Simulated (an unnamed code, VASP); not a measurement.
# One calculation of AlN, two programs

Contents of INCAR:

```
SYSTEM = AlN
PREC = Accurate
ENCUT = 520
EDIFF = 1E-6
ISMEAR = 0
SIGMA = 0.05
LREAL = .False.
LASPH = .True.
NELM = 120
ALGO = Normal
ISIF = 2
LWAVE = .False.
LCHARG = .False.
LDIPOL = .True.
IDIPOL = 3
DIPOL = 0.5 0.5 0.357
GGA = PE
IVDW = 12
NBANDS = 16
GGA_COMPAT = .False.
NELMDL = -8
```

KPOINTS

```
regular mesh
0
Gamma
  9 9 1
  0 0 0
```

Contents of POSCAR:

```
AlN
1.0
    3.1210849907      0.0000000000      0.0000000000
   -1.5605424954      2.7029388893      0.0000000000
    0.0000000000      0.0000000000     17.5000000000
Al N
2 2
Direct
    0.3333333333      0.6666666667      0.2571428571
    1.1111111111     -0.1111111111      0.4571428571
    0.6666666667      0.3333333333      0.2571428571
    0.7777777778      0.2222222222      0.4571428571
```

Input for the unnamed code:

```yaml
crystal:
  lattice:
    - [3.1210849907, 0.0, 0.0]
    - [-1.5605424954, 2.7029388893, 0.0]
    - [0.0, 0.0, 17.5]
  atoms:
    - { symbol: Al, position: [0.3333333333, 0.6666666667, 0.2571428571] }
    - { symbol: "N", position: [0.6666666667, 0.3333333333, 0.2571428571] }
    - { symbol: Al, position: [1.1111111111, -0.1111111111, 0.4571428571] }
    - { symbol: "N", position: [0.7777777778, 0.2222222222, 0.4571428571] }
basis:
  ecutwfc: 420
kpoints:
  mp_grid: { grid: [9, 9, 1] }
hamiltonian:
  xc: pbe
  pseudopotentials: { kind: paw, paw: { folder: soft_1 } }
  dispersion: d3bj
scf:
  occupations: { method: gaussian, width: 0.05 }
output:
  forces: true
  eigenvalues: true
efield:
  axis: 3
  dipole_correction: true
  ramp_width: 0.04
```

Alike in both runs: task single point; functional PBE; dispersion D3(BJ); k mesh 9 × 9 × 1; occupations gaussian, width 0.05 eV; no spin polarisation.

|  | VASP | unnamed code |
| --- | --- | --- |
| version | VASP 6.6.1 | unnamed code |
| potentials or method | VASP PAW PBE potentials, release 64 (Al, N), cutoff 520 eV | scalar-relativistic, plane waves, PAW |
| valence electrons in the cell | 16 | 16 |

```csv
,VASP,unnamed code,unnamed code less VASP
gap on the k mesh at the Fermi level (eV),2.27,2.27,-0.002
least direct gap on the mesh (eV),3.24,3.24,-0.004
rms of the force components (eV/Å),0.061,0.061,-0.0003
```

Cost of the runs:

- unnamed code: 6.5 s of wall time on 1 thread of an Intel Xeon Platinum 8259CL (Skylake/Cascade Lake), started by `dft run input.yaml --threads 1 --pin off --max-ram 3072MiB --backend cpu --events-out ev --progress --plain --runs-dir out`.

Each time is that of a single run on a host shared with other jobs, which can slow it. A run may also have computed things that aren't shown. The unnamed code was a development build.
